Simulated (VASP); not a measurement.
Runs of VASP 6.6.1 on ScAl. The structure is that of space group Fd-3m (No. 227), or close to it. The cells are those of the table. The cell was generated, and may not be a known phase.

```csv
task,spin,cell,k mesh,gap on the mesh (eV),pressure (GPa)
single point,collinear,"a = 4.801 Å, angles 60.0°, 4 atoms",4 × 4 × 4,none,0.4
relaxation of cell and atoms,off,"relaxed from a = 4.801 Å, angles 60.0°, 4 atoms",12 × 12 × 12,none,0.0
relaxation of cell and atoms,off,"relaxed from a = 4.538 Å, angles 60.0°, 4 atoms",6 × 6 × 6,none,0.2
single point,off,"a = 4.801 Å, angles 60.0°, 4 atoms",12 × 12 × 12,none,0.0
single point,off,"a = 4.801 Å, angles 60.0°, 4 atoms",6 × 6 × 6,none,(a)
single point,off,"a = 4.538 Å, angles 60.0°, 4 atoms",6 × 6 × 6,none,16.3
```

Alike in all rows: level PBE; potentials or basis VASP PAW PBE potentials, release 64 (Sc_sv, Al); cutoff (eV) 500; smearing gaussian 0.1 eV.

Question: Fill in the values left out.

Answer: (a) 0.1.

Caveats: some runs use coarse meshes; a moment this small can come from the mesh or the smearing (at least some runs); the relaxation stopped at its first step, so nothing moved (at least some runs); the cell stands under pressure (at least some runs).

A gap of «none» marks levels without a gap at the run's occupations.

Wall times with 4 atoms in the input: PBE single point (4 runs), 28 s to 1.7 min each; PBE cell relaxation (2 runs), 48 to 77 s each. They ran on one MPI rank of Intel Xeon 8481C. Launch command: `mpirun -np 1 vasp_std > vasp.out`. The times give a sense of scale, and aren't a controlled comparison. The hosts were shared, so the times are rough.
